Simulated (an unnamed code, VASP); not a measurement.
**AlInSb2: VASP beside the unnamed code**

Contents of POSCAR:

```
AlInSb2
1.0
    4.1023441072      0.0000000028      0.0000000000
   -2.0511720560      3.5527342105      0.0000000000
    0.0000000000      0.0000000000     14.3082381433
Al In Sb
2 2 4
Direct
    0.3333333333      0.6666666667      0.2500000000
    0.6666666667      0.3333333333      0.7500000000
    0.0000000000      0.0000000000      0.5000000000
    0.0000000000      0.0000000000      0.0000000000
    0.3333333333      0.6666666667      0.8647658993
    0.6666666667      0.3333333333      0.1352341007
    0.6666666667      0.3333333333      0.3647658993
    0.3333333333      0.6666666667      0.6352341007
```

Contents of INCAR.step1:

```
PREC     = Accurate       # precision mode
ENCUT    = 550            # plane-wave cutoff, eV
ISMEAR   = -1             # smearing method
SIGMA    = 0.03           # smearing width, eV
LREAL    = F              # projectors in reciprocal space
LASPH    = T              # aspherical terms in the spheres
NELM     = 120            # most SCF steps
NBANDS   = 36             # bands
GGA      = PE             # functional
ALGO     = Normal         # electronic algorithm
EDIFF    = 1E-5           # SCF threshold, eV
LWAVE    = T              # write WAVECAR
LCHARG   = F              # write CHGCAR
GGA_COMPAT= F
```

INCAR.step2

```
PREC     = Accurate       # precision mode
ENCUT    = 550            # plane-wave cutoff, eV
EDIFF    = 1E-6           # SCF threshold, eV
ISMEAR   = -1             # smearing method
SIGMA    = 0.03           # smearing width, eV
LREAL    = F              # projectors in reciprocal space
LASPH    = T              # aspherical terms in the spheres
NELM     = 120            # most SCF steps
ALGO     = Normal         # electronic algorithm
ISIF     = 2              # what is computed and relaxed
LWAVE    = F              # write WAVECAR
LCHARG   = T              # write CHGCAR
METAGGA  = R2SCAN         # meta-GGA
LMIXTAU  = T            
LUSE_VDW = T            
IVDW_NL  = 2            
BPARAM   = 11.95        
CPARAM   = 0.0093       
LELF     = T              # ELF
LVHAR    = T            
NBANDS   = 36             # bands
ISTART   = 1            
GGA_COMPAT= F
```

Contents of KPOINTS:

```
regular mesh
0
Gamma
  12 12 2
```

Input for the unnamed code:

```yaml
crystal:
  lattice:
    - [4.1023441072, 2.8e-09, 0.0]
    - [-2.051172056, 3.5527342105, 0.0]
    - [0.0, 0.0, 14.3082381433]
  atoms:
    - { symbol: Al, position: [0.3333333333, 0.6666666667, 0.25] }
    - { symbol: Al, position: [0.6666666667, 0.3333333333, 0.75] }
    - { symbol: In, position: [0.0, 0.0, 0.5] }
    - { symbol: In, position: [0.0, 0.0, 0.0] }
    - { symbol: Sb, position: [0.3333333333, 0.6666666667, 0.8647658993] }
    - { symbol: Sb, position: [0.6666666667, 0.3333333333, 0.1352341007] }
    - { symbol: Sb, position: [0.6666666667, 0.3333333333, 0.3647658993] }
    - { symbol: Sb, position: [0.3333333333, 0.6666666667, 0.6352341007] }
kpoints:
  mp_grid: { grid: [12, 12, 2] }
  band_path:
    path:
      - [0.0, 0.0, 0.0]
      - [0.5, 0.0, 0.0]
      - [0.3333333333, 0.3333333333, 0.0]
      - [0.0, 0.0, 0.5]
      - [0.5, 0.0, 0.5]
      - [0.3333333333, 0.3333333333, 0.5]
    npoints: 1
hamiltonian:
  xc: r2scan
  dispersion: rvv10
scf:
  occupations: { method: fermi_dirac, width: 0.03 }
  n_extra_bands: 6
output:
  forces: true
  stress: true
  eigenvalues: true
```

Alike in both runs: task single point; functional r2SCAN; dispersion rVV10; k mesh 12 × 12 × 2; occupations fermi-dirac, width 0.03 eV; no spin polarisation.

|  | VASP | unnamed code |
| --- | --- | --- |
| version | VASP 6.6.1 | unnamed code |
| potentials or method | VASP PAW PBE potentials, release 64 (Al, In_d, Sb) | plane waves, PAW |
| plane-wave cutoff (eV) | 550 | 500 |
| valence electrons in the cell | 52 | 92 |

```tsv
	VASP	unnamed code	unnamed code less VASP
pressure (GPa)	0.2	0.0	-0.25
traceless stress, the component that is largest in VASP (GPa)	0.46	0.41	-0.049
rms of the force components (eV/Å)	0.002	0.003	+0.0009
```

VASP's potentials were made for PBE, not for r2SCAN. Atom by atom the forces differ by 0.001 eV/Å (rms over components). VASP's potentials hold 52 valence electrons a cell and the unnamed code's 92, so a difference there can come from the potentials and not from the codes.

Spin-orbit coupling is off throughout.

Time and hardware:

- unnamed code: 10 s of wall time on 4 threads of an Intel Xeon 6975P-C (Granite Rapids), started by `dft run input.yaml --threads 4 --pin off --max-ram 4608MiB --backend cpu --events-out ev --progress --plain --runs-dir out`.

Each time is that of a single run on a shared host, so it is rough. A run may also have computed things that aren't shown. The unnamed code was a development build. These times show the scale of the cost.
